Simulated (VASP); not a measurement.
# W3S in VASP: relaxation of the atoms with PBE

Aim: the relaxation of the atoms of W3S with PBE.

Program: VASP 6.6.1. These are calculated values, not measurements. Logs are shortened: lines on timing, memory, paths and dates and some standing lists are left out, and cuts for length are marked.

## 1. The cell of the first run

The cell holds a slab with vacuum, 4 atoms: a = 2.757 Å, b = 2.757 Å, c = 19.856 Å, α = 90.00°, β = 90.00°, γ = 109.47°.

## 2. Relaxation of the atoms, PBE

The input, INCAR:

```
ALGO = Normal
DIPOL = 0.5 0.5 0.359
EDIFF = 1E-6
EDIFFG = -0.025
ENCUT = 520
GGA = PE
IBRION = 2
IDIPOL = 3
ISIF = 2
ISMEAR = 0
LASPH = True
LCHARG = False
LDIPOL = True
LREAL = False
LWAVE = False
NELM = 80
NSW = 36
PREC = Accurate
SIGMA = 0.1
```

The input, KPOINTS:

```
k-points
0
Gamma
  10 10 1
```

The input, POSCAR:

```
W3S
1.0
    2.7571643582      0.0000000000      0.0000000000
   -0.9190547861      2.5994794860      0.0000000000
    0.0000000000      0.0000000000     19.8562161274
W S
3 1
Selective dynamics
Direct
    0.5000000000      0.5000000000      0.2014482505  F F F
    0.0000000000      0.0000000000      0.3111437109  F F F
    0.5000000000      0.5000000000      0.4208362799  F F F
    1.0000000000      1.0000000000      0.5044373038  F F T
```

Potentials or basis: VASP PAW PBE potentials, release 64 (W_sv, S).

On the command line:

```sh
cat potpaw_PBE.64/W_sv/POTCAR potpaw_PBE.64/S/POTCAR > POTCAR
mpirun -np 1 vasp_std > vasp.out
```

OUTCAR:

```text
EDIFF = 1E-6
   EDIFFG = -0.025
   ENCUT = 520
   GGA = PE
   IBRION = 2
   ISIF = 2
   ISMEAR = 0
   LASPH = True
   LREAL = False
   NELM = 80
   NSW = 36
   PREC = Accurate

 ion  position               nearest neighbor table
   1  0.500  0.500  0.201-   2 2.70   2 2.70   2 3.13   2 3.13
   2  0.000  0.000  0.311-   3 2.70   3 2.70   1 2.70   1 2.70   3 3.13   3 3.13   1 3.13   1 3.13

   3  0.500  0.500  0.421-   4 2.30   4 2.30   2 2.70   2 2.70   4 2.80   4 2.80   2 3.13   2 3.13

   4  0.000  0.000  0.504-   3 2.30   3 2.30   3 2.80   3 2.80

  LATTYP: Found a base centered orthorhombic cell.
 ALAT       =     3.1836991688
 B/A-ratio  =     1.4142135624
 C/A-ratio  =     6.2368380537

  Lattice vectors:

 A1 = (   2.7571643582,   0.0000000000,   0.0000000000)
 A2 = (  -0.9190547861,   2.5994794860,   0.0000000000)
 A3 = (   0.0000000000,   0.0000000000,  19.8562161274)

Analysis of symmetry for initial positions (statically):
=====================================================================
 Subroutine PRICEL returns:
 Original cell was already a primitive cell.

 Routine SETGRP: Setting up the symmetry group for a
 base centered orthorhombic supercell.

 Subroutine GETGRP returns: Found  4 space group operations
 (whereof  4 operations were pure point group operations)
 out of a pool of  8 trial point group operations.

The static configuration has the point symmetry C_2v.

Analysis of symmetry for dynamics (positions and initial velocities):
=====================================================================
 Subroutine PRICEL returns:
 Original cell was already a primitive cell.

 Routine SETGRP: Setting up the symmetry group for a
 base centered orthorhombic supercell.

 Subroutine GETGRP returns: Found  4 space group operations
 (whereof  4 operations were pure point group operations)
 out of a pool of  8 trial point group operations.

The dynamic configuration has the point symmetry C_2v.

Analysis of constrained symmetry for selective dynamics:
=====================================================================
 Subroutine PRICEL returns:
 Original cell was already a primitive cell.

 Routine SETGRP: Setting up the symmetry group for a
 base centered orthorhombic supercell.
[... 157 lines left out ...]
  free energy    TOTEN  =       -40.55269426 eV

  energy without entropy =      -40.53514779  energy(sigma->0) =      -40.54392103

------------------------ aborting loop because EDIFF is reached ----------------------------------------

  FORCE on cell =-STRESS in cart. coord.  units (eV):
  Direction    XX          YY          ZZ          XY          YZ          ZX
  --------------------------------------------------------------------------------------
  -------------------------------------------------------------------------------------
  Total        4.9587488      4.9829801      6.1829923      0.0342682      0.0000000      0.0000000
  in kB       55.8260824     56.0988808     69.6087354      0.3857952      0.0000000      0.0000000
  external PRESSURE =      60.5112328 kB  Pullay stress =       0.0000000 kB
[... 19 lines left out ...]
  FREE ENERGIE OF THE ION-ELECTRON SYSTEM (eV)
  ---------------------------------------------------
  free  energy   TOTEN  =       -40.5526942617 eV

  energy  without entropy=      -40.5351477901  energy(sigma->0) =      -40.54392103

 dipolmoment           0.000000      0.000000      0.024854 electrons x Angstroem

--------------------------------------- Ionic step        2  -------------------------------------------

 number of electron      48.0000000 magnetization

------------------------ aborting loop because EDIFF is reached ----------------------------------------
[... 35 lines left out ...]
 number of electron      47.9999999 magnetization

------------------------ aborting loop because EDIFF is reached ----------------------------------------

 vacuum level on the upper side and lower side of the slab       (xc-potential included)        -0.678        -0.055

  FORCE on cell =-STRESS in cart. coord.  units (eV):
  Direction    XX          YY          ZZ          XY          YZ          ZX
  --------------------------------------------------------------------------------------
  -------------------------------------------------------------------------------------
  Total        2.9026116      1.5432563      1.6837549     -1.9224187      0.0000000      0.0000000
  in kB       32.6778876     17.3741315     18.9558785    -21.6427794      0.0000000      0.0000000
  external PRESSURE =      23.0026325 kB  Pullay stress =       0.0000000 kB
[... 25 lines left out ...]
--------------------------------------- Ionic step        4  -------------------------------------------

 number of electron      48.0000000 magnetization

 dipolmoment           0.000000      0.000000     -0.025206 electrons x Angstroem

 Free energy of the ion-electron system (eV)
  ---------------------------------------------------
  ext. energy  EPLUGINS =         0.00000000
  ---------------------------------------------------
  free energy    TOTEN  =       -40.73725587 eV

  energy without entropy =      -40.71702946  energy(sigma->0) =      -40.72714267

 E-fermi :   2.2939     XC(G=0):  -6.5669

 val. band max:        2.2773306365   @ k =   0.4000   0.1000   0.0000
 cond. band min:       2.3222148892   @ k =   0.0000   0.0000   0.0000
 fundamental gap:      0.0448842527
 Fermi energy:         2.2938618837

 k-point     1 :       0.0000    0.0000    0.0000
  band No.  band energies     occupation
      1     -72.3658      2.00000
      2     -71.9743      2.00000
      3     -71.7583      2.00000
      4     -36.9709      2.00000
      5     -36.4136      2.00000
      6     -36.3093      2.00000
[... 733 lines left out ...]
     27       3.8761      0.00000
     28       4.5819      0.00000

 [... further k-points ...]

------------------------ aborting loop because EDIFF is reached ----------------------------------------

 vacuum level on the upper side and lower side of the slab       (xc-potential included)        -0.540         0.077

  FORCE on cell =-STRESS in cart. coord.  units (eV):
  Direction    XX          YY          ZZ          XY          YZ          ZX
  --------------------------------------------------------------------------------------
  -------------------------------------------------------------------------------------
  Total        3.0253926      1.7291638      1.9396559     -1.8331444      0.0000000      0.0000000
  in kB       34.0601681     19.4670959     21.8368365    -20.6377205      0.0000000      0.0000000
  external PRESSURE =      25.1213669 kB  Pullay stress =       0.0000000 kB
[... 19 lines left out ...]
  FREE ENERGIE OF THE ION-ELECTRON SYSTEM (eV)
  ---------------------------------------------------
  free  energy   TOTEN  =       -40.7372558714 eV

  energy  without entropy=      -40.7170294586  energy(sigma->0) =      -40.72714267

 reached required accuracy - stopping structural energy minimisation

 vacuum level on the upper side and lower side of the slab         6.359         6.990
```

It took 10 min on 1 thread of Intel Xeon 8481C, shared host; peak memory 0.35 GiB.

What came out:

```
Free energy               : -40.7373 eV
Energy gained by relaxing : 46.1 meV/atom
Ionic steps               : 4
Band gap on the k mesh    : zero (bands 24 and 25 overlap by 1.13 eV)
```

The path:
```csv
step,energy change (eV),largest force on free atoms (eV/Å),pressure (GPa)
1,0.0000,2.1482,6.05
2,-0.1516,0.8472,3.94
3,-0.1834,0.1397,2.30
4,-0.1846,0.0222,2.51
```

Final structure:
```
W S
1.0
     2.75716    0.00000    0.00000
    -0.91905    2.59948    0.00000
     0.00000    0.00000   19.85622
W S
3 1
Direct
  0.50000 0.50000 0.20145
  0.00000 0.00000 0.31114
  0.50000 0.50000 0.42084
  0.00000 0.00000 0.51390
```

Levels at points of the mesh, in eV from the Fermi level:
```
           k point  band 20  band 21  band 22  band 23  band 24  band 25  band 26  band 27  band 28
(0.00, 0.00, 0.00)    -2.11    -1.68    -1.51    -1.28    -0.06     0.03     1.01     1.30     1.63
(0.50, 0.00, 0.00)    -3.27    -2.22    -1.75     0.42     0.64     1.09     1.45     2.10     2.12
(0.50, 0.50, 0.00)    -2.88    -2.51    -1.27     0.09     0.29     0.53     1.34     2.12     3.46
```

Caveat: spin-orbit coupling is left out, which moves the levels of the heavy elements.

The gap in the log of VASP goes by the Fermi energy; the results here count the filled bands.